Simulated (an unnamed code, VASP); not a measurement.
## Al2Ru in VASP and in the unnamed code

```
CELL_PARAMETERS angstrom
0.00000 3.98765 4.38508
2.35057 0.00000 4.38508
2.35057 3.96291 -0.02720
ATOMIC_POSITIONS crystal
Al 0.07785 0.42190 0.07873
Al 0.42069 0.07905 0.41996
Al 0.17215 0.82810 0.17127
Al 0.82931 0.17095 0.83004
Ru 0.74998 0.75017 0.74977
Ru 0.50002 0.49983 0.50023
```

Change from the starting cell: shear of c along a, cell held, atoms relaxed: -1.0 %.

Alike in both runs: functional PBEsol; k mesh 10 × 10 × 10; occupations gaussian, width 0.01 eV; no spin polarisation.

The unnamed code relaxed the structure, and its values are those at the end. VASP's run is a single point on that final structure, the one shown.

|  | VASP | unnamed code |
| --- | --- | --- |
| version | VASP 6.6.1 | unnamed code |
| potentials or method | VASP PAW PBE potentials, release 64 (Al, Ru_pv), cutoff 520 eV | scalar-relativistic, plane waves, PAW |
| valence electrons in the cell | 40 | 44 |

The unnamed code gave:

- gap on the k mesh at the Fermi level (eV): 0.07
- least direct gap on the mesh (eV): 1.21
- pressure (GPa): -0.1

**Question.** Which values does VASP return?

**Answer.** gap on the k mesh at the Fermi level (eV): 0.06; least direct gap on the mesh (eV): 1.21; pressure (GPa): 0.0.

VASP's potentials were made for PBE, not for PBEsol. VASP's potentials hold 40 valence electrons a cell and the unnamed code's 44, so a difference there can come from the potentials and not from the codes. The unnamed code's warnings: stress scf threshold loose.

How long it took:

|  | VASP | unnamed code |
| --- | --- | --- |
| wall time | not given | 231 s |
| run on | 1 core | 1 thread |
| processor | virtual AMD Turin | Intel Xeon Platinum 8488C (Sapphire Rapids) |
| launch command | `mpirun -np 1 vasp_std > vasp.out` | `dft run input.yaml --threads 1 --pin off --max-ram 2560MiB --backend cpu --events-out ev --progress --plain --runs-dir out` |

Each run was timed once on a shared host, so it is rough. The unnamed code's time covers its whole relaxation, of 4 steps. The unnamed code was a development build. These times show the scale of the cost.
